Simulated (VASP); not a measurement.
Crystal: Y2Be2N.

```
Y Be N
1.0
     3.95380    0.00000    0.00000
     0.00000    3.95380    0.00000
     0.00000    0.00000    8.00034
Y Be N
2 2 1
Direct
  0.00000 0.00000 0.25299
  0.00000 0.00000 0.74701
  0.50000 0.50000 0.12661
  0.50000 0.50000 0.87339
  0.00000 0.00000 0.50000
```

The cell was generated, and may not be a known phase.

- Program: VASP 6.6.1
- Task: relaxation of cell and atoms
- Functional: PBE
- Potentials or basis: VASP PAW PBE potentials, release 64 (Y_sv, Be, N)
- Cutoff: 600 eV
- k mesh: 10 × 10 × 6
- Occupations: gaussian, width 0.1 eV
- Spin: no spin polarisation

At the start: pressure 0.0 GPa; volume 25.01 Å³/atom.

Where does the relaxation end?

Over 33 steps the energy falls by 18.2 meV/atom and the volume is 24.55 Å³/atom (-1.8 %); space group P4/mmm (No. 123, to 0.1 Å) before and after.

Step by step:
```
step  energy change (eV)  largest force (eV/Å)  pressure (GPa)  volume (Å³)
   1              0.0000                0.2533            0.03       125.07
   2             -0.0098                0.2074           -0.09       125.16
   3             -0.0282                0.3586           -0.39       125.42
   4             -0.0348                0.3788           -0.26       125.15
   5             -0.0506                0.4439            0.11       124.32
   6             -0.0589                0.5816            0.93       122.60
   7             -0.0615                0.5689            0.88       122.54
   8             -0.0677                0.5356            0.78       122.34
   9             -0.0711                0.4850            0.63       121.95
  10             -0.0714                0.4960            0.66       122.04
  11             -0.0759                0.4470            0.51       122.20
  12             -0.0843                0.3057            0.05       122.68
  13             -0.0811                0.3508           -0.78       123.63
  14             -0.0861                0.2062           -0.26       123.04
  15             -0.0873                0.1788           -0.20       122.97
  16             -0.0897                0.0994           -0.03       122.77
  17             -0.0882                0.1969            0.34       122.36
  18             -0.0901                0.0496            0.08       122.64
  19             -0.0902                0.0324            0.01       122.69
  20             -0.0903                0.0210           -0.01       122.73
  21             -0.0903                0.0097           -0.09       122.81
  22             -0.0903                0.0124           -0.01       122.76
  23             -0.0904                0.0140           -0.02       122.79
  24             -0.0907                0.0378            0.00       122.86
  25             -0.0907                0.0465            0.00       122.88
  26             -0.0908                0.0209           -0.06       122.91
  27             -0.0908                0.0156           -0.08       122.93
  28             -0.0909                0.0138            0.00       122.77
  29             -0.0909                0.0148            0.00       122.76
  30             -0.0909                0.0157            0.01       122.74
  31             -0.0909                0.0150            0.01       122.75
  32             -0.0909                0.0150           -0.05       122.77
  33             -0.0909                0.0015           -0.02       122.76
```

Final structure:
```xyz
5
Lattice="4.0599 0.0000 0.0000 0.0000 4.0599 0.0000 0.0000 0.0000 7.4479" Properties=species:S:1:pos:R:3 pbc="T T T"
Y     0.0000    0.0000    1.7404
Y     0.0000    0.0000    5.7075
Be    2.0300    2.0300    0.9972
Be    2.0300    2.0300    6.4507
N     0.0000    0.0000    3.7240
```

The PBE cell relaxation behind this (5 atoms in its input) took 51 min (wall time) on one MPI rank of Intel Xeon Platinum 8488C (Sapphire Rapids). Command: `mpirun -np 1 vasp_std > vasp.out`. The host was shared, so the time is rough.
